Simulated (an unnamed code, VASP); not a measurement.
One calculation of Al2O3, two programs

The input INCAR:

```
SYSTEM = Al2O3
PREC = Accurate
ENCUT = 520
EDIFF = 1E-8
ISMEAR = 0
SIGMA = 0.01
LREAL = .FALSE.
LASPH = .TRUE.
NELM = 100
ALGO = Normal
ISIF = 2
LWAVE = .FALSE.
LCHARG = .FALSE.
GGA = CA
LEFG = .TRUE.
NBANDS = 35
```

Contents of KPOINTS:

```
regular mesh
0
G
  6 6 6
  0 0 0
```

POSCAR

```
Al2O3
1.0
    2.3645822768      1.3651922140      4.2971869095
   -2.3645822768      1.3651922140      4.2971869095
    0.0000000000     -2.7303844281      4.2971869094
Al O
4 6
Direct
    0.3520241665      0.3520241665      0.3520241665
    0.1479758335      0.1479758335      0.1479758335
    0.6479758335      0.6479758335      0.6479758335
    0.8520241665      0.8520241665      0.8520241665
    0.5558602098      0.9441397902      0.2500000000
    0.2500000000      0.5558602098      0.9441397902
    0.9441397902      0.2500000000      0.5558602098
    0.4441397902      0.0558602098      0.7500000000
    0.7500000000      0.4441397902      0.0558602098
    0.0558602098      0.7500000000      0.4441397902
```

Input for the unnamed code:

```yaml
crystal:
  lattice:
    - [2.3645822768, 1.365192214, 4.2971869095]
    - [-2.3645822768, 1.365192214, 4.2971869095]
    - [0.0, -2.7303844281, 4.2971869094]
  atoms:
    - { symbol: Al, position: [0.3520241665, 0.3520241665, 0.3520241665] }
    - { symbol: Al, position: [0.1479758335, 0.1479758335, 0.1479758335] }
    - { symbol: Al, position: [0.6479758335, 0.6479758335, 0.6479758335] }
    - { symbol: Al, position: [0.8520241665, 0.8520241665, 0.8520241665] }
    - { symbol: O, position: [0.5558602098, 0.9441397902, 0.25] }
    - { symbol: O, position: [0.25, 0.5558602098, 0.9441397902] }
    - { symbol: O, position: [0.9441397902, 0.25, 0.5558602098] }
    - { symbol: O, position: [0.4441397902, 0.0558602098, 0.75] }
    - { symbol: O, position: [0.75, 0.4441397902, 0.0558602098] }
    - { symbol: O, position: [0.0558602098, 0.75, 0.4441397902] }
basis:
  ecutwfc: 420
kpoints:
  mp_grid: { grid: [6, 6, 6] }
hamiltonian:
  xc: lda
scf:
  occupations: { method: fixed }
output:
  forces: true
  stress: true
  eigenvalues: true
  efg: {}
checkpoint:
  read: start.run
  write: ck
  compress: false
  write_wavefunctions: false
  write_every: 100000
```

Alike in both runs: task electric field gradients; functional LDA; k mesh 6 × 6 × 6; no spin polarisation.

|  | VASP | unnamed code |
| --- | --- | --- |
| version | VASP 6.6.1 | unnamed code |
| potentials or method | VASP PAW LDA potentials, release 64 (Al, O) | scalar-relativistic, plane waves, PAW |
| plane-wave cutoff (eV) | 520 | 420 |
| occupations | gaussian, width 0.01 eV | fixed |
| valence electrons in the cell | 48 | 48 |

|  | VASP | unnamed code | unnamed code less VASP |
| --- | --- | --- | --- |
| gap on the k mesh at the Fermi level (eV) | 6.44 | 6.43 | -0.009 |
| least direct gap on the mesh (eV) | 6.44 | 6.43 | -0.009 |
| pressure (GPa) | 0.9 | 0.0 | -0.88 |
| traceless stress, the component that is largest in VASP (GPa) | -0.15 | 0.00 | +0.151 |
| rms of the force components (eV/Å) | 0.006 | 0.000 | -0.0059 |
| size of Vzz on the site where it differs most (V/Å²) | 34.9 | 36.3 | +1.40 |

LDA's correlation is that of Perdew and Zunger in VASP and of Perdew and Wang (1992) in the unnamed code. Atom by atom the forces differ by 0.006 eV/Å (rms over components).

Time and hardware:

|  | unnamed code | VASP |
| --- | --- | --- |
| wall time | 3.5 s | not given |
| run on | 2 threads | 1 core |
| processor | Intel Xeon Platinum 8259CL (Skylake/Cascade Lake) | Intel Xeon Platinum 8375C (Ice Lake) |
| launch command | `dft run input.yaml --threads 2 --pin off --max-ram 6144MiB --backend cpu --events-out ev --progress --plain --runs-dir out` | `mpirun -np 1 vasp_std > vasp.out` |

Each time is that of a single run on a shared host, so it is rough. A time includes anything else that the run computed. The unnamed code was a development build. These times show the scale of the cost.
